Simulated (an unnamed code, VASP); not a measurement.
**Yb: VASP beside the unnamed code**

The input INCAR:

```
PREC     = Accurate       # precision mode
ENCUT    = 600            # plane-wave cutoff, eV
EDIFF    = 1E-6           # SCF threshold, eV
ISMEAR   = -1             # smearing method
SIGMA    = 0.05           # smearing width, eV
LREAL    = F              # projectors in reciprocal space
LASPH    = T              # aspherical terms in the spheres
NELM     = 100            # most SCF steps
ALGO     = Normal         # electronic algorithm
ISIF     = 3              # what is computed and relaxed
LWAVE    = F              # write WAVECAR
LCHARG   = F              # write CHGCAR
GGA      = PE             # functional
IBRION   = 2              # ionic algorithm
NSW      = 100            # ionic steps
EDIFFG   = -0.005         # ionic threshold
```

The input KPOINTS:

```
Automatic mesh
0
Gamma
  15 15 15
```

File POSCAR:

```
Yb
1.0
   -1.9254483803      1.9254483803      1.9254483803
    1.9254483803     -1.9254483803      1.9254483803
    1.9254483803      1.9254483803     -1.9254483803
Yb
1
Direct
    0.0000000000      0.0000000000      0.0000000000
```

Input for the unnamed code:

```yaml
crystal:
  lattice:
    - [-1.9254483803, 1.9254483803, 1.9254483803]
    - [1.9254483803, -1.9254483803, 1.9254483803]
    - [1.9254483803, 1.9254483803, -1.9254483803]
  atoms:
    - { symbol: Yb, position: [0.0, 0.0, 0.0] }
kpoints:
  mp_grid: { grid: [15, 15, 15] }
scf:
  occupations: { method: fermi_dirac, width: 0.05 }
hamiltonian:
  xc: pbe
  pseudopotentials: { kind: paw }
output:
  forces: true
  stress: true
relax:
  f_tol: 0.005
  max_steps: 80
  cell: {}
```

Alike in both runs: task relaxation of cell and atoms; functional PBE; k mesh 15 × 15 × 15; occupations fermi-dirac, width 0.05 eV; no spin polarisation.

|  | VASP | unnamed code |
| --- | --- | --- |
| version | VASP 6.6.1 | unnamed code |
| potentials or method | VASP PAW PBE potentials, release 64 (Yb) | PAW with the unnamed code's default frozen-core files, scalar-relativistic |
| plane-wave cutoff (eV) | 600 | 420 |
| valence electrons in the cell | 24 | 24 |

|  | VASP | unnamed code | unnamed code less VASP |
| --- | --- | --- | --- |
| relaxed volume (Å³/atom) | 34.26 | 34.58 | +0.314 |
| relaxed cell length with the largest relative difference (Å) | 3.544 | 3.555 | +0.0108 |

Spin-orbit coupling is off throughout. Noted on VASP's run: the volume moved by over 15 %.

Run times:

|  | VASP | unnamed code |
| --- | --- | --- |
| wall time | not given | 14 s |
| run on | 1 core | 1 thread |
| processor | Intel Xeon Platinum 8488C (Sapphire Rapids) | not recorded |
| launch command | `mpirun -np 1 vasp_std > vasp.out` | `dft run input.yaml --threads 1 --pin off --max-ram 2048MiB --backend cpu --events-out ev --progress --plain --runs-dir out` |

Each run was timed once on a host shared with other jobs, which can slow it. The unnamed code's time covers its whole relaxation, of 5 steps. The unnamed code was a development build.
